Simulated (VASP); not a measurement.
# NbB5 in VASP: further runs

The runs below take NbB5 through single point, with PBE.

Everything below comes from runs of VASP 6.6.1. Logs are shortened: lines on timing, memory, paths and dates and some standing lists are left out, and cuts for length are marked.

## 1. The cell of the first run

Symmetry: P6/mmm, No. 191, hexagonal system. Conventional cell: a = 4.223 Å, b = 4.223 Å, c = 2.943 Å, α = 90.00°, β = 90.00°, γ = 120.00°. Nb (site symmetry 6/mmm) has 18 B at 2.44 to 2.57 Å and 2 Nb at 2.94 Å within 3.2 Å. Within 2.6 Å of B (site symmetry mmm) lie 8 B at 1.91 to 2.11 Å and 4 Nb at 2.57 Å. Within 2.5 Å of B (site symmetry -6m2) lie 9 B at 1.91 to 2.44 Å and 3 Nb at 2.44 Å.

## 2. Single point, PBE, collinear spin

Contents of INCAR:

```
  PREC = Accurate
  ENCUT = 500
  EDIFF = 1E-6
  ISMEAR = 0
  SIGMA = 0.1
  LREAL = False
  LASPH = True
  NELM = 200
  ALGO = Normal
  ISIF = 2
  LWAVE = False
  LCHARG = False
  ISPIN = 2
  MAGMOM = 1 0 0 0 0 0
  LORBIT = 11
  LMAXMIX = 4
  GGA = PE
  NBANDS = 27
  GGA_COMPAT = False
```

Contents of KPOINTS:

```
regular mesh
0
Gamma
  6 6 6
```

Contents of POSCAR:

```
NbB5
1.0
    4.2232688589      0.0000000000      0.0000000000
   -2.1116344295      3.6574581188      0.0000000000
    0.0000000000      0.0000000000      2.9428973792
Nb B
1 5
Direct
    0.0000000000      0.0000000000      0.0000000000
    0.5000000000      0.0000000000      0.5000000000
    0.6666666667      0.3333333333      0.0000000000
    0.3333333333      0.6666666667      0.0000000000
    0.5000000000      0.5000000000      0.5000000000
    0.0000000000      0.5000000000      0.5000000000
```

Potentials or basis: VASP PAW PBE potentials, release 64 (Nb_sv, B).

Launch:

```sh
> cat potpaw_PBE.64/Nb_sv/POTCAR potpaw_PBE.64/B/POTCAR > POTCAR
> mpirun -np 1 vasp_std > vasp.out
```

OUTCAR:

```text
PREC = Accurate
   ENCUT = 500
   EDIFF = 1E-6
   ISMEAR = 0
   LREAL = False
   LASPH = True
   NELM = 200
   ISIF = 2
   ISPIN = 2
   LORBIT = 11
   GGA = PE

 ion  position               nearest neighbor table
   1  0.000  0.000  0.000-   3 2.44   4 2.44   3 2.44   4 2.44   3 2.44   4 2.44   5 2.57   5 2.57
                             5 2.57   5 2.57   2 2.57   2 2.57   2 2.57   2 2.57   6 2.57   6 2.57
   2  0.500  0.000  0.500-   3 1.91   4 1.91   3 1.91   4 1.91   6 2.11   6 2.11   5 2.11   5 2.11
                             1 2.57   1 2.57   1 2.57   1 2.57
   3  0.667  0.333  0.000-   6 1.91   6 1.91   2 1.91   2 1.91   5 1.91   5 1.91   1 2.44   1 2.44
                             1 2.44
   4  0.333  0.667  0.000-   6 1.91   6 1.91   2 1.91   2 1.91   5 1.91   5 1.91   1 2.44   1 2.44
                             1 2.44
   5  0.500  0.500  0.500-   3 1.91   4 1.91   3 1.91   4 1.91   6 2.11   6 2.11   2 2.11   2 2.11
                             1 2.57   1 2.57   1 2.57   1 2.57
   6  0.000  0.500  0.500-   3 1.91   4 1.91   3 1.91   4 1.91   2 2.11   2 2.11   5 2.11   5 2.11
                             1 2.57   1 2.57   1 2.57   1 2.57

  LATTYP: Found a hexagonal cell.
 ALAT       =     4.2232688589
 C/A-ratio  =     0.6968292755

  Lattice vectors:

 A1 = (   4.2232688589,   0.0000000000,   0.0000000000)
 A2 = (  -2.1116344295,   3.6574581188,   0.0000000000)
 A3 = (   0.0000000000,   0.0000000000,   2.9428973792)

Analysis of symmetry for initial positions (statically):
=====================================================================
 Subroutine PRICEL returns:
 Original cell was already a primitive cell.

 Routine SETGRP: Setting up the symmetry group for a
 hexagonal supercell.

 Subroutine GETGRP returns: Found 24 space group operations
 (whereof 24 operations were pure point group operations)
 out of a pool of 24 trial point group operations.

The static configuration has the point symmetry D_6h.

Analysis of symmetry for dynamics (positions and initial velocities):
=====================================================================
 Subroutine PRICEL returns:
 Original cell was already a primitive cell.

 Routine SETGRP: Setting up the symmetry group for a
 hexagonal supercell.

 Subroutine GETGRP returns: Found 24 space group operations
 (whereof 24 operations were pure point group operations)
 out of a pool of 24 trial point group operations.

The dynamic configuration has the point symmetry D_6h.

Analysis of structural, dynamic, and magnetic symmetry:
=====================================================================
 Subroutine PRICEL returns:
 Original cell was already a primitive cell.

 Routine SETGRP: Setting up the symmetry group for a
 hexagonal supercell.

 Subroutine GETGRP returns: Found 24 space group operations
 (whereof 24 operations were pure point group operations)
 out of a pool of 24 trial point group operations.

The overall configuration has the point symmetry D_6h.

 Subroutine INISYM returns: Found 24 space group operations
 (whereof 24 operations are pure point group operations),
 and found     1 'primitive' translations

----------------------------------------------------------------------------------------

                                     Primitive cell

  volume of cell :      45.4573

  direct lattice vectors                    reciprocal lattice vectors
     4.223268859  0.000000000  0.000000000     0.236783410  0.136706965  0.000000000
    -2.111634430  3.657458119  0.000000000     0.000000000  0.273413931  0.000000000
     0.000000000  0.000000000  2.942897379     0.000000000  0.000000000  0.339801179

  length of vectors
     4.223268859  4.223268859  2.942897379     0.273413931  0.273413931  0.339801179

  position of ions in fractional coordinates (direct lattice)
     0.000000000  0.000000000  0.000000000
     0.500000000  0.000000000  0.500000000
     0.666666667  0.333333333  0.000000000
     0.333333333  0.666666667  0.000000000
     0.500000000  0.500000000  0.500000000
     0.000000000  0.500000000  0.500000000

  ion indices of the primitive-cell ions
   primitive index   ion index
                 1           1
                 2           2
                 3           3
                 4           4
                 5           5
                 6           6

----------------------------------------------------------------------------------------

 KPOINTS: regular mesh

Automatic generation of k-mesh.
 Grid dimensions read from file:
 generate k-points for:    6    6    6

 Generating k-lattice:

  Cartesian coordinates                     Fractional coordinates (reciprocal lattice)
     0.039463902  0.022784494  0.000000000     0.166666667  0.000000000  0.000000000
     0.000000000  0.045568988  0.000000000     0.000000000  0.166666667  0.000000000
     0.000000000  0.000000000  0.056633530     0.000000000  0.000000000  0.166666667

  Length of vectors
     0.045568988  0.045568988  0.056633530

  Shift w.r.t. Gamma in fractional coordinates (k-lattice)
     0.000000000  0.000000000  0.000000000

 Subroutine IBZKPT returns following result:
 ===========================================

 Found     28 irreducible k-points:

 Following reciprocal coordinates:
            Coordinates               Weight
  0.000000  0.000000  0.000000      1.000000
  0.166667 -0.000000  0.000000      6.000000
  0.333333  0.000000  0.000000      6.000000
  0.500000  0.000000  0.000000      3.000000
  0.166667  0.166667  0.000000      6.000000
  0.333333  0.166667  0.000000     12.000000
[... 16 lines left out ...]
  0.166667 -0.000000  0.500000      6.000000
  0.333333  0.000000  0.500000      6.000000
 [... further k-points ...]
   k-points           NKPTS =     28   k-points in BZ     NKDIM =     28   number of bands    NBANDS=     27
   number of dos      NEDOS =    301   number of ions     NIONS =      6
   total plane-waves  NPLWV =  24576
   dimension x,y,z NGX =    32 NGY =   32 NGZ =   24
   dimension x,y,z NGXF=    64 NGYF=   64 NGZF=   48
   ions per type =               1   5
   NGX,Y,Z   is equivalent  to a cutoff of  12.60, 12.60, 13.56 a.u.
   NGXF,Y,Z  is equivalent  to a cutoff of  25.19, 25.19, 27.12 a.u.
 SYSTEM =  unknown system
   PREC   = accura    normal or accurate (medium, high low for compatibility)
   ISTART =      0    job   : 0-new  1-cont  2-samecut
   ICHARG =      2    charge: 1-file 2-atom 10-const
   ISPIN  =      2    spin polarized calculation?
   LNONCOLLINEAR =      F non collinear calculations
   LSORBIT =      F    spin-orbit coupling
   LASPH  =      T    aspherical Exc in radial PAW
   ENCUT  =  500.0 eV  36.75 Ry    6.06 a.u.   7.70  7.70  5.37*2*pi/ulx,y,z
   NELM   =    200;   NELMIN=  2; NELMDL= -5     # of ELM steps
   EDIFF  = 0.1E-05   stopping-criterion for ELM
   LREAL  =      F    real-space projection
   EDIFFG = 0.1E-04   stopping-criterion for IOM
   NSW    =      0    number of steps for IOM
   IBRION =     -1    ionic relax: 0-MD 1-quasi-New 2-CG
   NFREE  =      0    steps in history (QN), initial steepest desc. (CG)
   ISIF   =      2    stress and relaxation
   ISYM   =      2    0-nonsym 1-usesym 2-fastsym
   POTIM  = 0.5000    time-step for ionic-motion
   TEBEG  =    0.0;   TEEND  =   0.0 temperature during run
   PSTRESS=    0.0 pullay stress
   NELECT =      28.0000    total number of electrons
   NUPDOWN=      -1.0000    fix difference up-down
   EMIN   =  10.00;   EMAX   =-10.00  energy-range for DOS
   EFERMI =   0.00;   METHOD = LEGACY
   ISMEAR =     0;   SIGMA  =   0.10  broadening in eV -4-tet -1-fermi 0-gaus
   EFERMI_NEDOS =   21; number of points for ismear=-14 and -15
   IALGO  =     38    algorithm
   IMIX   =      4    mixing-type and parameters
     AMIX     =   0.40;   BMIX     =  1.00
     AMIX_MAG =   1.60;   BMIX_MAG =  1.00
  volume/ion in A,a.u.               =       7.58        51.13
  Fermi-wavevector in a.u.,A,eV,Ry     =   1.392921  2.632239 26.398411  1.940228
  Thomas-Fermi vector in A             =   2.516617
   LORBIT       =     11    0 simple, 1 ext, 2 COOP (PROOUT), +10 PAW based schemes
   GGA     = PE    functional components
   LHFCALC =     F    Hartree Fock is set to
   AEXX    =    0.0000 exact exchange contribution
   IVDW    =     0    specifies the selected vdW correction
   LEPSILON=     F    determine dielectric tensor
   LRPA    =     F    only Hartree local field effects (RPA)
 spin polarized calculation
 Gauss-broadening in eV      SIGMA  =   0.10
  energy-cutoff  :      500.00
  volume of cell :       45.46
 maximum number of plane-waves:      1187
 NGX is ok and might be reduce to    32
   NGX = 15   NGY = 15   NGZ = 11

 number of electron      27.9999998 magnetization       0.0010204

 number of electron      27.9999998 magnetization      -0.0000058

 Free energy of the ion-electron system (eV)
  ---------------------------------------------------
  ext. energy  EPLUGINS =         0.00000000
  ---------------------------------------------------
  free energy    TOTEN  =       -40.56151640 eV

  energy without entropy =      -40.55520981  energy(sigma->0) =      -40.55836311

 E-fermi :  11.8828     XC(G=0): -13.0637

 val. band max:       11.8342525299   @ k =   0.1667   0.1667   0.5000
 cond. band min:      11.9368554531   @ k =   0.3333   0.0000   0.5000
 fundamental gap:      0.1026029232
 Fermi energy:        11.8827734459

 spin component 1

 k-point     1 :       0.0000    0.0000    0.0000
  band No.  band energies     occupation
      1     -43.7699      1.00000
      2     -20.0108      1.00000
      3     -20.0108      1.00000
      4     -19.5112      1.00000
      5      -5.0319      1.00000
      6       1.1422      1.00000
[... 18 lines left out ...]
     25      19.1549      0.00000
     26      20.1709      0.00000

 k-point     2 :       0.1667   -0.0000    0.0000
  band No.  band energies     occupation
      1     -43.7695      1.00000
      2     -20.0282      1.00000
      3     -20.0153      1.00000
      4     -19.5098      1.00000
      5      -4.7445      1.00000
      6      -0.0991      1.00000
[... 630 lines left out ...]
 k-point    24 :       0.3333    0.0000    0.5000
  band No.  band energies     occupation
      1     -43.6886      1.00000
      2     -20.2795      1.00000
      3     -19.9468      1.00000
      4     -19.9153      1.00000
      5      -1.5170      1.00000
      6      -0.2020      1.00000
[... 18 lines left out ...]
     25      21.6570      0.00000
     26      21.8656      0.00000

 [... further k-points ...]

 spin component 2

 k-point     1 :       0.0000    0.0000    0.0000
  band No.  band energies     occupation
      1     -43.7698      1.00000
      2     -20.0108      1.00000
      3     -20.0108      1.00000
      4     -19.5112      1.00000
      5      -5.0319      1.00000
      6       1.1422      1.00000
[... 18 lines left out ...]
     25      19.1549      0.00000
     26      20.1709      0.00000

 k-point     2 :       0.1667   -0.0000    0.0000
  band No.  band energies     occupation
      1     -43.7694      1.00000
      2     -20.0282      1.00000
      3     -20.0153      1.00000
      4     -19.5098      1.00000
      5      -4.7445      1.00000
      6      -0.0991      1.00000
[... 630 lines left out ...]
 k-point    24 :       0.3333    0.0000    0.5000
  band No.  band energies     occupation
      1     -43.6886      1.00000
      2     -20.2795      1.00000
      3     -19.9468      1.00000
      4     -19.9152      1.00000
      5      -1.5170      1.00000
      6      -0.2020      1.00000
[... 18 lines left out ...]
     25      21.6570      0.00000
     26      21.8657      0.00000

 [... further k-points ...]

 [bands above 26 left out]

------------------------ aborting loop because EDIFF is reached ----------------------------------------

  FORCE on cell =-STRESS in cart. coord.  units (eV):
  Direction    XX          YY          ZZ          XY          YZ          ZX
  --------------------------------------------------------------------------------------
  -------------------------------------------------------------------------------------
  Total       -0.1138981     -0.1138981     -0.1324788      0.0000000     -0.0000000      0.0000000
  in kB       -4.0144297     -4.0144297     -4.6693206      0.0000000     -0.0000000      0.0000000
  external PRESSURE =      -4.2327267 kB  Pullay stress =       0.0000000 kB

 VOLUME and BASIS-vectors are now :
 -----------------------------------------------------------------------------
  energy-cutoff  :      500.00
  volume of cell :       45.46
      direct lattice vectors                 reciprocal lattice vectors
     4.223268859  0.000000000  0.000000000     0.236783410  0.136706965  0.000000000
    -2.111634430  3.657458119  0.000000000     0.000000000  0.273413931  0.000000000
     0.000000000  0.000000000  2.942897379     0.000000000  0.000000000  0.339801179

 POSITION                                       TOTAL-FORCE (eV/Angst)
 -----------------------------------------------------------------------------------
      0.00000      0.00000      0.00000         0.000000      0.000000      0.000000
      2.11163      0.00000      1.47145         0.000000      0.000000      0.000000
      2.11163      1.21915      0.00000         0.000000     -0.000000      0.000000
     -0.00000      2.43831      0.00000        -0.000000      0.000000     -0.000000
      1.05582      1.82873      1.47145         0.000000      0.000000      0.000000
     -1.05582      1.82873      1.47145         0.000000      0.000000      0.000000
 -----------------------------------------------------------------------------------
    total drift:                                0.000000     -0.000000      0.000000

  FREE ENERGIE OF THE ION-ELECTRON SYSTEM (eV)
  ---------------------------------------------------
  free  energy   TOTEN  =       -40.5615163957 eV

  energy  without entropy=      -40.5552098149  energy(sigma->0) =      -40.55836311

 total charge

# of ion       s       p       d       tot
------------------------------------------
    1        2.142   6.038   2.634  10.814
    2        0.639   1.128   0.000   1.767
    3        0.677   1.223   0.000   1.900
    4        0.677   1.223   0.000   1.900
    5        0.639   1.128   0.000   1.767
    6        0.639   1.128   0.000   1.767
--------------------------------------------------
tot          5.413  11.868   2.634  19.914

 magnetization (x)

# of ion       s       p       d       tot
------------------------------------------
    1       -0.000   0.000   0.000   0.000
    2        0.000  -0.000   0.000  -0.000
    3        0.000   0.000   0.000   0.000
    4        0.000   0.000   0.000   0.000
    5        0.000  -0.000   0.000  -0.000
    6        0.000  -0.000   0.000  -0.000
--------------------------------------------------
tot          0.000   0.000   0.000   0.000
```

Run time: 46 s. Hardware: 1 thread of Intel Xeon (Emerald Rapids), shared host; peak memory 0.21 GiB.

Results:

| Property | Result |
| --- | --- |
| Free energy | -40.5615 eV |
| Pressure | -0.4 GPa |
| Band gap on the k mesh | zero (filled and empty bands overlap) |
| Net moment | 0.00 μB per cell |
| Valence electrons inside the program's atomic spheres | Nb 10.81; B 1.77, 1.90 (each value once) |

(Continued in part 2 of 2.)

The gap in the log of VASP goes by the Fermi energy; the results here count the filled bands.